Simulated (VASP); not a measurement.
Runs of VASP 6.6.1 on ZrS (zincblende type). The structure is that of space group F-43m (No. 216), or close to it. The cells are those of the table. 

```tsv
cell	k mesh	smearing	gap on the mesh (eV)	pressure (GPa)
a = 3.609 Å, angles 60.0°, 2 atoms	13 × 13 × 13	fermi-dirac 0.05 eV	none	66.0
a = 3.773 Å, angles 60.0°, 2 atoms	13 × 13 × 13	fermi-dirac 0.05 eV	none	31.9
a = 3.226 Å, angles 60.0°, 2 atoms	16 × 16 × 16	tetrahedron	none	235.7
a = 3.226 Å, angles 60.0°, 2 atoms	13 × 13 × 13	fermi-dirac 0.05 eV	none	(a)
```

Alike in all rows: task single point; level PBE; potentials or basis VASP PAW PBE potentials, release 64 (Zr_sv, S); no spin polarisation; cutoff (eV) 500.

Fill in the values left out.

(a) 235.6.

Caveats: the cell stands under pressure; tetrahedron occupations give inexact forces and stress in metals (at least some runs).

A k mesh can miss the band edges, and the runs leave out spin-orbit coupling on Zr.

A gap of «none» marks levels without a gap at the run's occupations.

Time and hardware: 4 timed runs behind this (PBE single point; inputs of 2 atoms) took 17 to 78 s of wall time each, on one MPI rank of Intel Xeon (Emerald Rapids) or Intel Xeon 8481C. Launch command: `mpirun -np 1 vasp_std > vasp.out`. The hosts were shared, so the times are rough.
